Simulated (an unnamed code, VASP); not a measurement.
# Two plane-wave programs on NbAuF6

POSCAR

```
NbAuF6
1.0
    0.0000000000      5.5940033100      0.0000000000
    5.5940033100      0.0000000000      0.0000000000
    2.7970016600      2.7970016600     -4.2675457000
Nb Au F
1 1 6
Direct
    0.0000000000      0.0000000000      0.0000000000
    0.5000000000      0.5000000000      0.0000000000
    0.2440000000      0.2440000000      0.0000000000
    0.2440000000      0.7560000000      0.0000000000
    0.7560000000      0.7560000000      0.0000000000
    0.7560000000      0.2440000000      0.0000000000
    0.2160000000      0.2160000000      0.5680000000
    0.7840000000      0.7840000000      0.4320000000
```

The input INCAR.step1:

```
PREC = Accurate
ENCUT = 520
ISMEAR = -1
SIGMA = 0.1
LREAL = False
LASPH = True
NELM = 100
NBANDS = 43
GGA = PE
ALGO = Normal
EDIFF = 1E-4
LWAVE = True
LCHARG = False
```

The input INCAR.step2:

```
PREC = Accurate
ENCUT = 520
EDIFF = 1E-7
ISMEAR = -1
SIGMA = 0.1
LREAL = False
LASPH = True
NELM = 100
ALGO = Normal
ISIF = 2
LWAVE = False
LCHARG = True
METAGGA = R2SCAN
LMIXTAU = True
LELF = True
LVHAR = True
NBANDS = 43
ISTART = 1
```

The input KPOINTS:

```
regular mesh
0
Gamma
  8 8 8
```

Input for the unnamed code:

```yaml
crystal:
  lattice:
    - [0.0, 5.59400331, 0.0]
    - [5.59400331, 0.0, 0.0]
    - [2.79700166, 2.79700166, -4.2675457]
  atoms:
    - { symbol: Nb, position: [0.0, 0.0, 0.0] }
    - { symbol: Au, position: [0.5, 0.5, 0.0] }
    - { symbol: F, position: [0.244, 0.244, 0.0] }
    - { symbol: F, position: [0.244, 0.756, 0.0] }
    - { symbol: F, position: [0.756, 0.756, 0.0] }
    - { symbol: F, position: [0.756, 0.244, 0.0] }
    - { symbol: F, position: [0.216, 0.216, 0.568] }
    - { symbol: F, position: [0.784, 0.784, 0.432] }
  symmetry: { tolerance: 0.0003 }
kpoints:
  mp_grid: { grid: [8, 8, 8], shift: [0, 0, 0] }
  band_path:
    path:
      - [0.0, 0.0, 0.0]
      - [0.5, 0.5, 0.5]
      - [0.5, 0.5, 0.25]
      - [0.0, 0.5, 0.0]
      - [0.0, 0.0, 0.0]
      - [0.0, 0.0, -0.5]
      - [0.0, 0.2852174, -0.3573913]
      - [0.0, 0.7147826, 0.3573913]
      - [0.0, 0.0, 0.0]
      - [0.5, 0.5, 0.5]
      - [0.2852174, 0.7147826, 0.5]
    npoints: 6
magnetization:
  spin_polarized: false
scf:
  occupations: { method: fermi_dirac }
  lower_state_search: "off"
  max_iter: 200
hamiltonian:
  pseudopotentials: { kind: paw }
  xc: r2scan
basis:
  ecutwfc: 500
  fft_grid_basis: typed
output:
  forces: true
  stress: true
  eigenvalues: true
  bader: true
  populations: true
  elf: true
  write_potential: true
  volumetric_format: npy
  dos:
    e_range: [-12, 8]
    de: 0.05
    projected: { site_lists: { Au: [Au], F: [F], Nb: [Nb] } }
checkpoint:
  read: saved_state
```

Alike in both runs: task single point; functional r2SCAN; k mesh 8 × 8 × 8; no spin polarisation.

|  | VASP | unnamed code |
| --- | --- | --- |
| version | VASP 6.6.1 | unnamed code |
| potentials or method | VASP PAW PBE potentials, release 64 (Nb_sv, Au, F) | PAW plane waves |
| plane-wave cutoff (eV) | 520 | 500 |
| occupations | fermi-dirac, width 0.1 eV | fermi-dirac |
| valence electrons in the cell | 66 | 74 |

The unnamed code gave:

* pressure (GPa): 17.9
* traceless stress, the component that is largest in VASP (GPa): -3.00
* rms of the force components (eV/Å): 1.151

What did VASP give for the same quantities?

Pressure (GPa): 18.0; traceless stress, the component that is largest in VASP (GPa): -2.92; rms of the force components (eV/Å): 1.128.

VASP's potentials were made for PBE, not for r2SCAN. Atom by atom the forces differ by 0.048 eV/Å (rms over components). VASP's potentials hold 66 valence electrons a cell and the unnamed code's 74, so a difference there can come from the potentials and not from the codes. The unnamed code's warnings: xc potential rough in thin density.

Neither program's run includes spin-orbit coupling.
